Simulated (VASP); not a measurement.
A run of VASP 6.6.1 is set up as follows.

Contents of INCAR:

```
PREC = Accurate ; ENCUT = 650
EDIFF = 1E-6 ; ISMEAR = -1
SIGMA = 0.01 ; LREAL = Auto
LASPH = T ; NELM = 120
ALGO = Normal ; ISIF = 2
LWAVE = F ; LCHARG = F
GGA = PE ; NELECT = 706.0
NBANDS = 400 ; GGA_COMPAT = F
```

KPOINTS

```
Automatic mesh
0
Gamma
  1 1 1
```

Contents of POSCAR:

```
LiIn32O48
1.0
   10.2885650300      0.0000000000      0.0000000000
    0.0000000000     10.2885650300      0.0000000000
    0.0000000000      0.0000000000     10.2885650300
In O Li
32 48 1
Direct
    0.0012813254      0.7501127686      0.5356518605
    0.5000485476      0.2509653185      0.0324524362
   -0.0018597346      0.2501633602      0.4684733960
    0.5004291643      0.7522429977      0.9638574448
    0.2496429767      0.7514245162      0.2511386177
    0.7522275436      0.2504311333      0.7525096043
    0.2486833677      0.2505445601      0.7518530502
    0.7535756422      0.7533941786      0.2512806200
    0.0338040338      0.5022468133      0.2522936865
    0.5361500835     -0.0016475573      0.7523867495
    0.4650302531     -0.0020287572      0.2504910055
    0.9664708315      0.5008080315      0.7498979671
    0.0014220642      0.7502581728      0.0347919267
    0.5026706820      0.2473000844      0.5492067148
   -0.0014300342      0.2497197610      0.9634359088
    0.5005472566      0.7517308757      0.4672395991
    0.2503986700      0.0349971059      0.5026230563
    0.7527408319      0.5365681204     -0.0011686761
    0.0350988694     -0.0005814222      0.7509286259
    0.5394024321      0.5174832432      0.2428595234
    0.2503342296      0.7494346371      0.7498043680
    0.7521661162      0.2531313154      0.2505355210
    0.2298005595      0.2403943594      0.2417664653
    0.7514805979      0.7506555071      0.7504894004
    0.4657704924      0.5021789710      0.7513482179
    0.9631771750     -0.0008046798      0.2503849655
    0.2492425321      0.4665985962      0.0005495421
    0.7509994812      0.9658603480      0.5014556437
    0.2498320215      0.9639963368     -0.0003522357
    0.7490749174      0.4669296433      0.5017522837
    0.2506921998      0.5328122031      0.4998161537
    0.7498013550      0.0359007305      0.0015167324
    0.3883094473      0.1592207461      0.3849853686
    0.8914301434      0.6556634458      0.8828633511
    0.1539066911      0.3804068875      0.3880470200
    0.6564066981      0.8841604221      0.8905288515
    0.3456829003      0.6175814588      0.8908672855
    0.8435211300      0.1187089741      0.3906382463
    0.1109776725      0.1552629541      0.6180036751
    0.6153247787      0.6631077298      0.1142153446
    0.3427162087      0.1167087924      0.1118459179
    0.8455134389      0.6177025641      0.6106531845
    0.3900124058      0.6544589047      0.6166928023
    0.8892002892      0.1566313665      0.1180941168
    0.1136411148      0.1060723237      0.3481139488
    0.6180689903      0.6115733323      0.8454172156
    0.3844565290      0.6126845660      0.3443904947
    0.8829891218      0.1096758388      0.8460249777
    0.3830698439      0.8894707837      0.8451370016
    0.8809858298      0.3914936620      0.3469661697
    0.3902185570      0.8448877929      0.1176711229
    0.8891029967      0.3457008815      0.6184694349
    0.1174221086      0.3902239028      0.8453389734
    0.6180784183      0.8908602874      0.3458630032
    0.1170422694      0.8898894038      0.1556563034
    0.6185590489      0.3905578658      0.6585795959
    0.1119489449      0.6547505877      0.3841196502
    0.6108084054      0.1558639125      0.8845967318
    0.1111983058      0.8443825718      0.8830332484
    0.6051851723      0.3454327197      0.3855830224
    0.3455748192      0.8852918724      0.3907622675
    0.8455793373      0.3834835070      0.8905117452
    0.3457726116      0.3824731621      0.6129907311
    0.8453922364      0.8845588256      0.1102406406
    0.1566645101      0.6166179619      0.1120210638
    0.6572727081      0.1163458652      0.6148253893
    0.1183951306      0.6095850084      0.6548173609
    0.6138967856      0.1161883116      0.1590853530
    0.3885425216      0.3469307906      0.8865108957
    0.8912149530      0.8459649110      0.3842260790
    0.1559085252      0.8828498409      0.6112558925
    0.6541347584      0.3880705413      0.1123018610
    0.1551079276      0.1172164434      0.8908812816
    0.6572069069      0.6190594103      0.3892120999
    0.3830155117      0.1091204650      0.6588757499
    0.8840392196      0.6119925356      0.1557014992
    0.3854699842      0.3836233710      0.1664109616
    0.8837788334      0.8899274071      0.6555734430
    0.1063588554      0.3474130736      0.1145239396
    0.6112830100      0.8452291427      0.6181121450
    0.4612460519      0.2933866862      0.3039473426
```

Potentials or basis: VASP PAW PBE potentials, release 64 (In_d, O, Li_sv).

Run with:

```bash
$ cat potpaw_PBE.64/In_d/POTCAR potpaw_PBE.64/O/POTCAR potpaw_PBE.64/Li_sv/POTCAR > POTCAR
$ mpirun -np 1 vasp_gam > vasp.out
```

Question: What does it give for the largest force?

Answer: 0.446 eV/Å.

Forces in eV/Å, atoms in the order of the input:
```
In  -0.004  0.001  0.000
In  -0.001  0.011 -0.012
In  -0.001  0.003 -0.001
In   0.001  0.002  0.003
In  -0.005  0.007  0.011
In  -0.001  0.007 -0.013
In   0.001  0.008  0.001
In  -0.010 -0.009  0.011
In  -0.001 -0.006  0.006
In  -0.015  0.000 -0.009
In  -0.004 -0.041 -0.006
In   0.000  0.002  0.001
In  -0.013  0.002 -0.010
In  -0.037  0.043  0.011
In   0.010  0.018  0.004
In  -0.011  0.000 -0.009
In  -0.009 -0.015  0.008
In  -0.008  0.009  0.009
In  -0.010 -0.003 -0.001
In  -0.045 -0.008  0.037
In  -0.004 -0.002 -0.004
In   0.048  0.018 -0.005
In   0.024  0.049  0.056
In   0.006 -0.001  0.003
In  -0.003 -0.002  0.004
In   0.001 -0.008  0.011
In   0.004 -0.008  0.027
In   0.010  0.008 -0.013
In  -0.004  0.007  0.002
In   0.001  0.008 -0.002
In   0.011 -0.008 -0.015
In   0.012 -0.002 -0.001
O   -0.018 -0.046  0.024
O    0.004  0.008 -0.004
O   -0.016  0.004  0.019
O    0.000 -0.007  0.012
O   -0.004  0.007  0.015
O   -0.004  0.005  0.002
O   -0.013  0.009  0.009
O   -0.010  0.005  0.001
O    0.000  0.014  0.004
O   -0.006  0.012 -0.002
O    0.006  0.009  0.009
O   -0.002  0.000  0.007
O    0.005 -0.009  0.019
O   -0.004 -0.003 -0.004
O   -0.018  0.014 -0.003
O    0.000 -0.005 -0.012
O   -0.009  0.009 -0.009
O   -0.004  0.011  0.001
O    0.000  0.004  0.003
O    0.003 -0.002  0.006
O   -0.008  0.007  0.001
O   -0.002  0.012 -0.003
O    0.003  0.013  0.004
O    0.005  0.013  0.001
O   -0.010  0.011 -0.002
O    0.000 -0.008 -0.003
O   -0.008 -0.001 -0.001
O    0.053  0.016  0.012
O   -0.013 -0.001  0.012
O   -0.012  0.000  0.009
O   -0.016  0.003 -0.002
O   -0.005 -0.001  0.000
O   -0.007  0.010 -0.003
O   -0.008  0.012 -0.018
O    0.001 -0.008  0.003
O   -0.014  0.016  0.020
O   -0.004  0.007 -0.016
O    0.003 -0.004  0.003
O    0.001 -0.004 -0.005
O   -0.011 -0.010  0.002
O    0.002  0.008  0.014
O    0.004  0.011  0.025
O   -0.014 -0.001  0.007
O   -0.011 -0.007  0.003
O   -0.012  0.019 -0.013
O   -0.005  0.006  0.003
O   -0.014  0.013  0.007
O   -0.010  0.003  0.000
Li   0.253 -0.263 -0.256
```

Caveat: the k points lie up to 0.61 Å⁻¹ apart; the cell carries a net charge on a neutralising background, which shifts energy and pressure.

Cost: the PBE single point behind this (81 atoms in its input) took 44 min of wall time on one MPI rank of Intel Xeon 8259CL. The host was shared, so the time is rough.
